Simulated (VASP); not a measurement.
Input of a VASP 6.6.1 run:

File INCAR:

```
ALGO = Normal
EDIFF = 1E-7
EDIFFG = -0.03
ENCUT = 600
GGA = PS
IBRION = 2
ISIF = 8
ISMEAR = -1
LASPH = True
LCHARG = False
LREAL = Auto
LUSENCCL = False
LWAVE = False
NELM = 60
NSW = 100
PREC = Accurate
SIGMA = 0.05
```

The input KPOINTS:

```
Automatic mesh
0
Gamma
  1 1 1
  0.5 0.5 0.5
```

The input POSCAR:

```
Ga4AsP3
1.0
   10.9877320000      0.0000000000      0.0000000000
    0.0000000000     10.9877320000      0.0000000000
    0.0000000000      0.0000000000     10.9877320000
Ga P As
32 24 8
Direct
    0.0001980000      0.0002020000      0.0020930000
    0.0008680000      0.9959060000      0.4992970000
    0.0011000000      0.4976740000      0.0006620000
    0.0012050000      0.4984780000      0.5010920000
    0.5036330000      0.9961500000      0.0005720000
    0.4984120000      0.0005850000      0.5018520000
    0.4991920000      0.5014140000      0.0000860000
    0.4995540000      0.5018320000      0.4998810000
    0.2483260000      0.2501020000      0.0009150000
    0.2540770000      0.2504570000      0.5034340000
    0.2499960000      0.7491780000      0.9966260000
    0.2483460000      0.7492270000      0.5008970000
    0.7494430000      0.2521480000      0.9969940000
    0.7521070000      0.2491750000      0.5009700000
    0.7512060000      0.7508630000      0.0008890000
    0.7486500000      0.7485990000      0.4993890000
    0.2511200000      0.9995330000      0.2475250000
    0.2524980000      0.9993700000      0.7476740000
    0.2553050000      0.5019790000      0.2537860000
    0.2511530000      0.4998930000      0.7500730000
    0.7469210000      0.9982680000      0.2487770000
    0.7479070000      0.9977650000      0.7473000000
    0.7510820000      0.5013330000      0.2511110000
    0.7503640000      0.4987020000      0.7501810000
    0.0033690000      0.2521070000      0.2531750000
    0.0020930000      0.2496160000      0.7520280000
    0.9989810000      0.7488490000      0.2476900000
    0.0016960000      0.7510000000      0.7518220000
    0.5014170000      0.2512480000      0.2516640000
    0.5003070000      0.2492130000      0.7491130000
    0.5014360000      0.7535770000      0.2550050000
    0.4980210000      0.7516300000      0.7509410000
    0.1246330000      0.1230660000      0.1262260000
    0.1269250000      0.1240320000      0.6234550000
    0.1273930000      0.6252330000      0.1270090000
    0.6254510000      0.1225810000      0.1247490000
    0.6226510000      0.1213720000      0.6256300000
    0.6234260000      0.6233620000      0.1265670000
    0.6262980000      0.6257200000      0.6236200000
    0.3760490000      0.3725460000      0.1234840000
    0.3778940000      0.3749620000      0.6231700000
    0.3741370000      0.8734360000      0.6264570000
    0.8748550000      0.3743740000      0.1237720000
    0.8754440000      0.8753350000      0.1280260000
    0.8753630000      0.8755180000      0.6255090000
    0.3737270000      0.1259790000      0.3768830000
    0.3747950000      0.1276780000      0.8763420000
    0.3755450000      0.6263250000      0.3748780000
    0.8727610000      0.1258550000      0.3743670000
    0.8745460000      0.6232870000      0.3778940000
    0.1273630000      0.3742590000      0.3737670000
    0.1254760000      0.8755470000      0.3754190000
    0.1246280000      0.8736630000      0.8728220000
    0.6271600000      0.3760850000      0.3765360000
    0.6274420000      0.8736690000      0.3758570000
    0.6273350000      0.8749240000      0.8723620000
    0.1255710000      0.6239880000      0.6272900000
    0.3756370000      0.8764370000      0.1232960000
    0.8704580000      0.3745780000      0.6259600000
    0.3767690000      0.6263510000      0.8772780000
    0.8738450000      0.1243870000      0.8773170000
    0.8749010000      0.6261290000      0.8778780000
    0.1242110000      0.3754370000      0.8735450000
    0.6250830000      0.3748270000      0.8749390000
```

Potentials or basis: VASP PAW PBE potentials, release 64 (Ga_d, P, As).

Launch:

```sh
$ cat potpaw_PBE.64/Ga_d/POTCAR potpaw_PBE.64/P/POTCAR potpaw_PBE.64/As/POTCAR > POTCAR
$ mpirun -np 1 vasp_std > vasp.out
```

Task: Estimate the band gap on the k mesh.

Result: 2.27 eV.

Task: What does it give for the relaxed volume?

Result: 20.79 Å³/atom.

Final structure:
```
Ga P As
1.0
    10.99909    0.00000    0.00000
     0.00000   10.99909    0.00000
     0.00000    0.00000   10.99909
Ga P As
32 24 8
Direct
  0.00288 0.99649 0.00503
  0.00006 0.99946 0.49894
  0.00040 0.49910 0.00785
  0.00050 0.49920 0.49246
  0.50400 0.00313 0.99611
  0.49896 0.99950 0.49916
  0.49987 0.50035 0.00875
  0.50112 0.49982 0.49919
  0.25414 0.24553 0.00475
  0.25106 0.24976 0.49937
  0.24336 0.75016 0.00006
  0.25335 0.75374 0.49658
  0.75125 0.25012 0.00687
  0.74568 0.24515 0.49601
  0.74624 0.75389 0.00513
  0.75160 0.74975 0.49897
  0.24782 0.00371 0.25393
  0.25109 0.99988 0.75004
  0.25202 0.49990 0.25136
  0.25527 0.49625 0.74660
  0.75046 0.99957 0.25081
  0.74716 0.99653 0.74569
  0.75077 0.49989 0.25160
  0.74696 0.50386 0.74746
  0.00076 0.24981 0.25160
  0.00352 0.24471 0.74703
  0.99966 0.74951 0.25128
  0.99990 0.75729 0.75050
  0.50030 0.24965 0.25172
  0.49697 0.24581 0.74664
  0.50374 0.74799 0.25462
  0.50287 0.75406 0.74674
  0.12484 0.12488 0.12759
  0.12772 0.12235 0.62239
  0.12518 0.62467 0.12886
  0.62522 0.12479 0.12715
  0.62281 0.12232 0.62319
  0.62632 0.62506 0.12926
  0.62448 0.62740 0.62211
  0.37543 0.37344 0.12867
  0.37739 0.37290 0.62173
  0.37554 0.87661 0.62427
  0.87550 0.37464 0.12986
  0.87521 0.87451 0.12794
  0.87475 0.87567 0.62266
  0.37550 0.12577 0.37606
  0.37514 0.12403 0.87442
  0.37655 0.62464 0.37582
  0.87541 0.12401 0.37435
  0.87466 0.62532 0.37372
  0.12740 0.37390 0.37351
  0.12444 0.87561 0.37451
  0.12523 0.87771 0.87529
  0.62487 0.37495 0.37424
  0.62658 0.87539 0.37675
  0.62584 0.87551 0.87404
  0.12567 0.62624 0.62318
  0.37570 0.87601 0.12568
  0.87404 0.37310 0.62187
  0.37676 0.62614 0.87573
  0.87467 0.12129 0.87631
  0.87476 0.62772 0.87825
  0.12745 0.37276 0.87721
  0.62296 0.37415 0.87636
```

Caveat: the k points lie up to 0.57 Å⁻¹ apart in the final cell; the PAW data sets were made with another functional, which shifts forces and pressure a little; a shifted mesh leaves out Γ, where band edges can lie. A k mesh can miss the band edges.

The PBEsol cell relaxation behind this (64 atoms in its input) took 22 min of wall time on one NVIDIA H100 GPU, with one MPI rank of AMD EPYC 7R13 (Zen 3). The host and GPU were shared, so the time is rough.
